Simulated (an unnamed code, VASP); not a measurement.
Two plane-wave programs on CdF2

Contents of POSCAR:

```
CdF2
1.0
    0.0000000000      2.6940000000      2.6940000000
    2.5929750000      0.0000000000      2.6940000000
    2.5929750000      2.6940000000      0.0000000000
Cd F
1 2
Direct
    0.0000000000      0.0000000000      0.0000000000
    0.2500000000      0.2500000000      0.2500000000
    0.7500000000      0.7500000000      0.7500000000
```

Contents of INCAR.step1:

```
ALGO = Normal ; EDIFF = 1E-5
ENCUT = 770 ; GGA = PE
GGA_COMPAT = F ; ISMEAR = 0
LASPH = T ; LCHARG = F
LREAL = F ; LWAVE = T
NBANDS = 24 ; NELM = 120
PREC = Accurate ; SIGMA = 0.05
```

File INCAR.step2:

```
ALGO = Normal ; EDIFF = 1E-6
ENCUT = 770 ; GGA_COMPAT = F
ISIF = 2 ; ISMEAR = 0
ISTART = 1 ; LASPH = T
LCHARG = T ; LELF = T
LMIXTAU = T ; LREAL = F
LVHAR = T ; LWAVE = F
METAGGA = R2SCAN ; NBANDS = 24
NELM = 120 ; PREC = Accurate
SIGMA = 0.05
```

KPOINTS

```
k-points
0
Gamma
  8 8 8
```

Input for the unnamed code:

```yaml
crystal:
  lattice:
    - [0.0, 2.694, 2.694]
    - [2.592975, 0.0, 2.694]
    - [2.592975, 2.694, 0.0]
  atoms:
    - { symbol: Cd, position: [0.0, 0.0, 0.0] }
    - { symbol: F, position: [0.25, 0.25, 0.25] }
    - { symbol: F, position: [0.75, 0.75, 0.75] }
basis:
  ecutwfc: 500
kpoints:
  mp_grid: { grid: [8, 8, 8] }
hamiltonian:
  xc: r2scan
scf:
  occupations: { method: gaussian, width: 0.05 }
output:
  forces: true
  stress: true
  eigenvalues: true
```

Change from the starting cell: strain -0.0375 x Voigt [1, 0, 0, 0, 0, 0], atoms carried along.

Alike in both runs: task single point; functional r2SCAN; k mesh 8 × 8 × 8; occupations gaussian, width 0.05 eV; no spin polarisation.

|  | VASP | unnamed code |
| --- | --- | --- |
| version | VASP 6.6.1 | unnamed code |
| potentials or method | VASP PAW PBE potentials, release 64 (Cd_sv_GW, F) | scalar-relativistic, plane waves, PAW |
| plane-wave cutoff (eV) | 770 | 500 |
| valence electrons in the cell | 34 | 34 |

VASP gave:

- gap on the k mesh at the Fermi level (eV): 3.88
- least direct gap on the mesh (eV): 4.34
- pressure (GPa): 4.3
- traceless stress, the component that is largest in VASP (GPa): 3.11

Task: What did the unnamed code give for the same quantities?

Result: gap on the k mesh at the Fermi level (eV): 3.89; least direct gap on the mesh (eV): 4.34; pressure (GPa): 4.7; traceless stress, the component that is largest in VASP (GPa): 3.09.

VASP's potentials were made for PBE, not for r2SCAN. With one functional, cell and mesh, what is left measures potentials, basis and numerics.

Run times:

|  | unnamed code | VASP |
| --- | --- | --- |
| wall time | 6.8 s | not given |
| run on | 1 thread | 1 core |
| processor | Arm Neoverse V1 | Intel Xeon Platinum 8488C (Sapphire Rapids) |
| launch command | `dft run input.yaml --threads 1 --pin off --max-ram 2560MiB --backend cpu --events-out ev --progress --plain --runs-dir out` | `mpirun -np 1 vasp_std > vasp.out` |

Each run was timed once on a host shared with other jobs, which can slow it. A run may also have computed things that aren't shown. The unnamed code was a development build.
